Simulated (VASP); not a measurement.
Here is a VASP 6.6.1 calculation.

INCAR

```
ALGO = Normal
EDIFF = 1E-7
EDIFFG = -0.08
ENCUT = 600
GGA = PE
GGA_COMPAT = F
IBRION = 2
ISIF = 3
ISMEAR = 0
LASPH = T
LCHARG = F
LREAL = F
LWAVE = F
NELM = 120
NELMIN = 4
NSW = 36
PREC = Accurate
SIGMA = 0.2
```

Contents of KPOINTS:

```
k-points
0
Gamma
  6 6 4
```

Contents of POSCAR:

```
TaAl2F
1.0
    3.8677905000      0.0000000000      0.0000000000
   -1.9338952500      3.3496048300      0.0000000000
    0.0000000000      0.0000000000      4.6118676300
Ta Al F
1 2 1
Direct
    0.0000000000      0.0000000000      0.0000000000
    0.3333333300      0.6666666700      0.0000000000
    0.6666666700      0.3333333300      0.0000000000
    0.0000000000      0.0000000000      0.5000000000
```

Potentials or basis: VASP PAW PBE potentials, release 64 (Ta_pv, Al, F).

Run with:

```console
$ cat potpaw_PBE.64/Ta_pv/POTCAR potpaw_PBE.64/Al/POTCAR potpaw_PBE.64/F/POTCAR > POTCAR
$ mpirun -np 1 vasp_std > vasp.out
```

Predict the relaxed cell.

a = 4.722 Å, b = 4.722 Å, c = 4.139 Å, α = 90.00°, β = 90.00°, γ = 120.00°.

Estimate the relaxed volume.

19.98 Å³/atom.

Estimate the space group after relaxing (to 0.1 Å).

P6/mmm (No. 191).

What does it give for the band gap on the k mesh?

Zero (bands 12 and 13 overlap by 2.09 eV).

Stress tensor (GPa, compression positive):
```
 0.44  0.00  0.00
 0.00  0.44  0.00
 0.00  0.00 -0.16
```

Caveat: the volume moved by over 15 % at a fixed basis, so the end points are rough; spin-orbit coupling is left out, which moves the levels of the heavy elements.

The PBE cell relaxation behind this (4 atoms in its input) took 2 min of wall time on one MPI rank of Intel Xeon (Emerald Rapids). The host was shared with other jobs, which can slow a run.
